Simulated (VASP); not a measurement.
# SbPt (P6_3/mmc) in VASP: further runs

The runs below take SbPt through single point, with PBEsol.

Everything below comes from runs of VASP 6.6.1. Logs are shortened: lines on timing, memory, paths and dates and some standing lists are left out, and cuts for length are marked.

## 1. The cell of the first run

Symmetry: P6_3/mmc, No. 194, hexagonal system. Conventional cell: a = 4.171 Å, b = 4.171 Å, c = 5.472 Å, α = 90.00°, β = 90.00°, γ = 120.00°. Sb (site symmetry -6m2) has 6 Pt at 2.77 Å and 6 Sb at 3.64 Å within 3.7 Å. Pt (site symmetry -3m) has 2 Pt at 2.74 Å and 6 Sb at 2.77 Å within 3.6 Å.

## 2. Single point, PBEsol

File INCAR:

```
SYSTEM = SbPt
PREC = Accurate
ENCUT = 500
EDIFF = 1E-6
ISMEAR = -1
SIGMA = 0.1
LREAL = .False.
LASPH = .True.
NELM = 120
ALGO = Normal
ISIF = 2
LWAVE = .False.
LCHARG = .False.
GGA = PS
NBANDS = 23
GGA_COMPAT = .False.
```

File KPOINTS:

```
Automatic mesh
0
Gamma
  10 10 8
  0 0 0
```

File POSCAR:

```
SbPt
1.0
    4.1707138695      0.0000000000      0.0000000000
   -2.0853569348      3.6119441629      0.0000000000
    0.0000000000      0.0000000000      5.4718126670
Sb Pt
2 2
Direct
    0.3333333333      0.6666666667      0.2500000000
    0.6666666667      0.3333333333      0.7500000000
    0.0000000000      0.0000000000      0.0000000000
    0.0000000000      0.0000000000      0.5000000000
```

Potentials or basis: VASP PAW PBE potentials, release 64 (Sb, Pt).

Command:

```sh
$ cat potpaw_PBE.64/Sb/POTCAR potpaw_PBE.64/Pt/POTCAR > POTCAR
$ mpirun -np 1 vasp_std > vasp.out
```

OUTCAR:

```text
SYSTEM = SbPt
   PREC = Accurate
   ENCUT = 500
   EDIFF = 1E-6
   ISMEAR = -1
   LREAL = .False.
   LASPH = .True.
   NELM = 120
   ISIF = 2
   GGA = PS

 ion  position               nearest neighbor table
   1  0.333  0.667  0.250-   3 2.77   4 2.77   3 2.77   4 2.77   3 2.77   4 2.77   2 3.64   2 3.64
                             2 3.64   2 3.64   2 3.64   2 3.64
   2  0.667  0.333  0.750-   3 2.77   4 2.77   3 2.77   4 2.77   3 2.77   4 2.77   1 3.64   1 3.64
                             1 3.64   1 3.64   1 3.64   1 3.64
   3  0.000  0.000  0.000-   4 2.74   4 2.74   1 2.77   2 2.77   2 2.77   1 2.77   2 2.77   1 2.77

   4  0.000  0.000  0.500-   3 2.74   3 2.74   1 2.77   2 2.77   2 2.77   1 2.77   2 2.77   1 2.77

  LATTYP: Found a hexagonal cell.
 ALAT       =     4.1707138695
 C/A-ratio  =     1.3119606950

  Lattice vectors:

 A1 = (   4.1707138695,   0.0000000000,   0.0000000000)
 A2 = (  -2.0853569348,   3.6119441629,   0.0000000000)
 A3 = (   0.0000000000,   0.0000000000,   5.4718126670)

Analysis of symmetry for initial positions (statically):
=====================================================================
 Subroutine PRICEL returns:
 Original cell was already a primitive cell.

 Routine SETGRP: Setting up the symmetry group for a
 hexagonal supercell.

 Subroutine GETGRP returns: Found 24 space group operations
 (whereof 12 operations were pure point group operations)
 out of a pool of 24 trial point group operations.

The static configuration has the point symmetry D_3d.
 The point group associated with its full space group is D_6h.

Analysis of symmetry for dynamics (positions and initial velocities):
=====================================================================
 Subroutine PRICEL returns:
 Original cell was already a primitive cell.

 Routine SETGRP: Setting up the symmetry group for a
 hexagonal supercell.

 Subroutine GETGRP returns: Found 24 space group operations
 (whereof 12 operations were pure point group operations)
 out of a pool of 24 trial point group operations.

The dynamic configuration has the point symmetry D_3d.
 The point group associated with its full space group is D_6h.

 Subroutine INISYM returns: Found 24 space group operations
 (whereof 12 operations are pure point group operations),
 and found     1 'primitive' translations

----------------------------------------------------------------------------------------

                                     Primitive cell

  volume of cell :      82.4295

  direct lattice vectors                    reciprocal lattice vectors
     4.170713870  0.000000000  0.000000000     0.239767107  0.138429604  0.000000000
    -2.085356935  3.611944163  0.000000000     0.000000000  0.276859208  0.000000000
     0.000000000  0.000000000  5.471812667     0.000000000  0.000000000  0.182754795

  length of vectors
     4.170713870  4.170713870  5.471812667     0.276859208  0.276859208  0.182754795

  position of ions in fractional coordinates (direct lattice)
     0.333333333  0.666666667  0.250000000
     0.666666667  0.333333333  0.750000000
     0.000000000  0.000000000  0.000000000
     0.000000000  0.000000000  0.500000000

  ion indices of the primitive-cell ions
   primitive index   ion index
                 1           1
                 2           2
                 3           3
                 4           4

----------------------------------------------------------------------------------------

 KPOINTS: Automatic mesh

Automatic generation of k-mesh.
 Grid dimensions read from file:
 generate k-points for:   10   10    8

 Generating k-lattice:

  Cartesian coordinates                     Fractional coordinates (reciprocal lattice)
     0.023976711  0.013842960  0.000000000     0.100000000  0.000000000  0.000000000
     0.000000000  0.027685921  0.000000000     0.000000000  0.100000000  0.000000000
     0.000000000  0.000000000  0.022844349     0.000000000  0.000000000  0.125000000

  Length of vectors
     0.027685921  0.027685921  0.022844349

  Shift w.r.t. Gamma in fractional coordinates (k-lattice)
     0.000000000  0.000000000  0.000000000

 Subroutine IBZKPT returns following result:
 ===========================================

 Found     70 irreducible k-points:

 Following reciprocal coordinates:
            Coordinates               Weight
  0.000000  0.000000  0.000000      1.000000
  0.100000  0.000000  0.000000      6.000000
  0.200000  0.000000  0.000000      6.000000
  0.300000 -0.000000  0.000000      6.000000
  0.400000  0.000000  0.000000      6.000000
  0.500000 -0.000000  0.000000      3.000000
[... 16 lines left out ...]
  0.300000  0.100000  0.125000     24.000000
  0.400000  0.100000  0.125000     24.000000
 [... further k-points ...]
   k-points           NKPTS =     70   k-points in BZ     NKDIM =     70   number of bands    NBANDS=     23
   number of dos      NEDOS =    301   number of ions     NIONS =      4
   total plane-waves  NPLWV =  36000
   dimension x,y,z NGX =    30 NGY =   30 NGZ =   40
   dimension x,y,z NGXF=    60 NGYF=   60 NGZF=   80
   ions per type =               2   2
   NGX,Y,Z   is equivalent  to a cutoff of  11.96, 11.96, 12.15 a.u.
   NGXF,Y,Z  is equivalent  to a cutoff of  23.92, 23.92, 24.31 a.u.
 SYSTEM =  SbPt
   PREC   = accura    normal or accurate (medium, high low for compatibility)
   ISTART =      0    job   : 0-new  1-cont  2-samecut
   ICHARG =      2    charge: 1-file 2-atom 10-const
   ISPIN  =      1    spin polarized calculation?
   LNONCOLLINEAR =      F non collinear calculations
   LSORBIT =      F    spin-orbit coupling
   LASPH  =      T    aspherical Exc in radial PAW
   ENCUT  =  500.0 eV  36.75 Ry    6.06 a.u.   7.60  7.60  9.98*2*pi/ulx,y,z
   NELM   =    120;   NELMIN=  2; NELMDL= -5     # of ELM steps
   EDIFF  = 0.1E-05   stopping-criterion for ELM
   LREAL  =      F    real-space projection
   EDIFFG = 0.1E-04   stopping-criterion for IOM
   NSW    =      0    number of steps for IOM
   IBRION =     -1    ionic relax: 0-MD 1-quasi-New 2-CG
   NFREE  =      0    steps in history (QN), initial steepest desc. (CG)
   ISIF   =      2    stress and relaxation
   ISYM   =      2    0-nonsym 1-usesym 2-fastsym
   POTIM  = 0.5000    time-step for ionic-motion
   TEBEG  =    0.0;   TEEND  =   0.0 temperature during run
   PSTRESS=    0.0 pullay stress
   NELECT =      30.0000    total number of electrons
   NUPDOWN=      -1.0000    fix difference up-down
   EMIN   =  10.00;   EMAX   =-10.00  energy-range for DOS
   EFERMI =   0.00;   METHOD = LEGACY
   ISMEAR =    -1;   SIGMA  =   0.10  broadening in eV -4-tet -1-fermi 0-gaus
   EFERMI_NEDOS =   21; number of points for ismear=-14 and -15
   IALGO  =     38    algorithm
   IMIX   =      4    mixing-type and parameters
     AMIX     =   0.40;   BMIX     =  1.00
     AMIX_MAG =   1.60;   BMIX_MAG =  1.00
  volume/ion in A,a.u.               =      20.61       139.07
  Fermi-wavevector in a.u.,A,eV,Ry     =   1.168838  2.208784 18.588042  1.366183
  Thomas-Fermi vector in A             =   2.305319
   LORBIT       =      0    0 simple, 1 ext, 2 COOP (PROOUT), +10 PAW based schemes
   GGA     = PS    functional components
   LHFCALC =     F    Hartree Fock is set to
   AEXX    =    0.0000 exact exchange contribution
   IVDW    =     0    specifies the selected vdW correction
   LEPSILON=     F    determine dielectric tensor
   LRPA    =     F    only Hartree local field effects (RPA)
 non-spin polarized calculation
  energy-cutoff  :      500.00
  volume of cell :       82.43
 maximum number of plane-waves:      2132
   NGX = 15   NGY = 15   NGZ = 19

 number of electron      29.9999996 magnetization

 Free energy of the ion-electron system (eV)
  ---------------------------------------------------
  ext. energy  EPLUGINS =         0.00000000
  ---------------------------------------------------
  free energy    TOTEN  =       -24.77421847 eV

  energy without entropy =      -24.71389991  energy(sigma->0) =      -24.74405919

 E-fermi :   9.7253     XC(G=0): -11.5041

 val. band max:        9.7068615205   @ k =   0.2000   0.1000   0.1250
 cond. band min:       9.7253246160   @ k =   0.2000   0.1000   0.5000
 fundamental gap:      0.0184630956
 Fermi energy:         9.7252969134

 k-point     1 :       0.0000    0.0000    0.0000
  band No.  band energies     occupation
      1      -3.0590      2.00000
      2       0.8284      2.00000
      3       2.8669      2.00000
      4       3.8188      2.00000
      5       3.8188      2.00000
      6       3.8667      2.00000
[... 15 lines left out ...]
     22      15.0165      0.00000
     23      17.6304      0.00000

 k-point     2 :       0.1000    0.0000    0.0000
  band No.  band energies     occupation
      1      -2.9390      2.00000
      2       0.6980      2.00000
      3       3.0106      2.00000
      4       3.8375      2.00000
      5       3.8498      2.00000
      6       4.0379      2.00000
[... 15 lines left out ...]
     22      15.5713      0.00000
     23      16.3703      0.00000

 k-point     3 :       0.2000    0.0000    0.0000
  band No.  band energies     occupation
      1      -2.5871      2.00000
      2       0.4044      2.00000
      3       3.4282      2.00000
      4       3.7037      2.00000
      5       3.9147      2.00000
      6       4.5535      2.00000
[... 15 lines left out ...]
     22      16.2712      0.00000
     23      16.4836      0.00000
[... 495 lines left out ...]
 k-point    23 :       0.3000    0.1000    0.1250
  band No.  band energies     occupation
      1      -1.5653      2.00000
      2      -0.1383      2.00000
      3       2.9632      2.00000
      4       3.9520      2.00000
      5       4.1524      2.00000
      6       4.4618      2.00000
[... 15 lines left out ...]
     22      16.8310      0.00000
     23      17.1160      0.00000

 k-point    24 :       0.4000    0.1000    0.1250
  band No.  band energies     occupation
      1      -0.9220      2.00000
      2      -0.4154      2.00000
      3       2.3386      2.00000
      4       3.9185      2.00000
      5       4.2463      2.00000
      6       4.6088      2.00000
[... 15 lines left out ...]
     22      17.3520      0.00000
     23      18.2616      0.00000

 [... further k-points ...]

------------------------ aborting loop because EDIFF is reached ----------------------------------------

  FORCE on cell =-STRESS in cart. coord.  units (eV):
  Direction    XX          YY          ZZ          XY          YZ          ZX
  --------------------------------------------------------------------------------------
  -------------------------------------------------------------------------------------
  Total       -0.1177340     -0.1177340     -0.1207962      0.0000000     -0.0000000     -0.0000000
  in kB       -2.2883894     -2.2883894     -2.3479096      0.0000000     -0.0000000     -0.0000000
  external PRESSURE =      -2.3082295 kB  Pullay stress =       0.0000000 kB

 VOLUME and BASIS-vectors are now :
 -----------------------------------------------------------------------------
  energy-cutoff  :      500.00
  volume of cell :       82.43
      direct lattice vectors                 reciprocal lattice vectors
     4.170713870  0.000000000  0.000000000     0.239767107  0.138429604  0.000000000
    -2.085356935  3.611944163  0.000000000     0.000000000  0.276859208  0.000000000
     0.000000000  0.000000000  5.471812667     0.000000000  0.000000000  0.182754795

 POSITION                                       TOTAL-FORCE (eV/Angst)
 -----------------------------------------------------------------------------------
     -0.00000      2.40796      1.36795        -0.000000     -0.000000      0.000000
      2.08536      1.20398      4.10386         0.000000      0.000000      0.000000
      0.00000      0.00000      0.00000         0.000000     -0.000000      0.000000
      0.00000      0.00000      2.73591         0.000000     -0.000000      0.000000
 -----------------------------------------------------------------------------------
    total drift:                               -0.000000      0.000000      0.000000

  FREE ENERGIE OF THE ION-ELECTRON SYSTEM (eV)
  ---------------------------------------------------
  free  energy   TOTEN  =       -24.7742184735 eV

  energy  without entropy=      -24.7138999136  energy(sigma->0) =      -24.74405919
```

Wall time 81 s (1 thread of Intel Xeon Platinum 8259CL at 2.50GHz (Skylake/Cascade Lake), shared host); peak memory 0.26 GiB.

What came out:

```
Free energy            : -24.7742 eV
Pressure               : -0.2 GPa
Band gap on the k mesh : zero (bands 15 and 16 overlap by 3.89 eV)
```

Caveat: the PAW data sets were made with another functional, which shifts forces and pressure a little; spin-orbit coupling is left out, which moves the levels of the heavy elements.

## 3. Single point, PBEsol

File INCAR:

```
  PREC = Accurate
  ENCUT = 500
  EDIFF = 1E-6
  ISMEAR = -1
  SIGMA = 0.1
  LREAL = F
  LASPH = T
  NELM = 120
  ALGO = Normal
  ISIF = 2
  LWAVE = F
  LCHARG = F
  GGA = PS
  NBANDS = 23
  GGA_COMPAT = F
```

File KPOINTS:

```
Automatic mesh
0
Gamma
  10 10 8
```

POSCAR is that of step 2.

Potentials or basis: VASP PAW PBE potentials, release 64 (Sb, Pt).

Command:

```sh
$ cat potpaw_PBE.64/Sb/POTCAR potpaw_PBE.64/Pt/POTCAR > POTCAR
$ mpirun -np 1 vasp_std > vasp.out
```

It took 84 s on 1 thread of Intel Xeon Platinum 8259CL at 2.50GHz (Skylake/Cascade Lake), shared host; peak memory 0.26 GiB.

It converged, with:

```yaml
Free_energy: -24.7742 eV
Pressure: -0.2 GPa
Band_gap_on_the_k_mesh: zero (bands 15 and 16 overlap by 3.89 eV)
```

Levels at points of the mesh, in eV from the Fermi level:
| k point | band 12 | band 13 | band 14 | band 15 | band 16 | band 17 | band 18 | band 19 |
| --- | --- | --- | --- | --- | --- | --- | --- | --- |
| (0.00, 0.00, 0.00) | -2.05 | -0.09 | -0.09 | 0.83 | 2.35 | 2.36 | 3.53 | 3.53 |
| (0.50, 0.00, 0.00) | -2.91 | -2.65 | -2.20 | -2.04 | -0.66 | 1.97 | 4.20 | 4.31 |
| (0.00, 0.00, 0.50) | -3.56 | -1.19 | -1.19 | 2.33 | 2.33 | 2.33 | 2.33 | 5.22 |
| (0.50, 0.00, 0.50) | -3.15 | -3.01 | -3.01 | 0.37 | 0.37 | 1.69 | 1.69 | 3.99 |

Caveat: the PAW data sets were made with another functional, which shifts forces and pressure a little; spin-orbit coupling is left out, which moves the levels of the heavy elements.
